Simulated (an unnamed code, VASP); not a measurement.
# SiO2 in VASP and in the unnamed code

```
Si O
1.0
     4.15474    0.00000    0.00001
     0.00000    4.15495   -0.00001
     0.00001   -0.00002    2.66145
Si O
2 4
Direct
  0.50000 0.50000 0.50000
  0.00000 0.00000 0.00000
  0.69444 0.69441 0.00000
  0.19444 0.80559 0.50000
  0.30556 0.30559 0.00000
  0.80556 0.19441 0.50000
```

Change from the starting cell: cell sheared at random, sigma 0.06, atoms nudged by 0.01 Å; relaxed back.

Alike in both runs: functional LDA; k mesh 6 × 6 × 8; occupations gaussian, width 0.05 eV; no spin polarisation.

The unnamed code relaxed the structure, and its values are those at the end. VASP's run is a single point on that final structure, the one shown.

|  | VASP | unnamed code |
| --- | --- | --- |
| version | VASP 6.6.1 | unnamed code |
| potentials or method | VASP PAW LDA potentials, release 64 (Si, O) | scalar-relativistic, plane waves, PAW |
| plane-wave cutoff (eV) | 600 | 420 |
| valence electrons in the cell | 32 | 32 |

|  | VASP | unnamed code | unnamed code less VASP |
| --- | --- | --- | --- |
| gap on the k mesh at the Fermi level (eV) | 5.82 | 5.81 | -0.011 |
| least direct gap on the mesh (eV) | 5.82 | 5.81 | -0.011 |
| pressure (GPa) | 0.6 | 0.0 | -0.63 |
| rms of the force components (eV/Å) | 0.017 | 0.000 | -0.0169 |

LDA's correlation is that of Perdew and Zunger in VASP and of Perdew and Wang (1992) in the unnamed code.

How long it took:

- unnamed code: 198 s of wall time on 1 thread of an Arm Neoverse V2, started by `dft run input.yaml --threads 1 --pin off --max-ram 2560MiB --backend cpu --events-out ev --progress --plain --runs-dir out`.

Each run was timed once on a host shared with other jobs, which can slow it. The unnamed code's time covers its whole relaxation, of 11 steps. The unnamed code was a development build. These times show the scale of the cost.
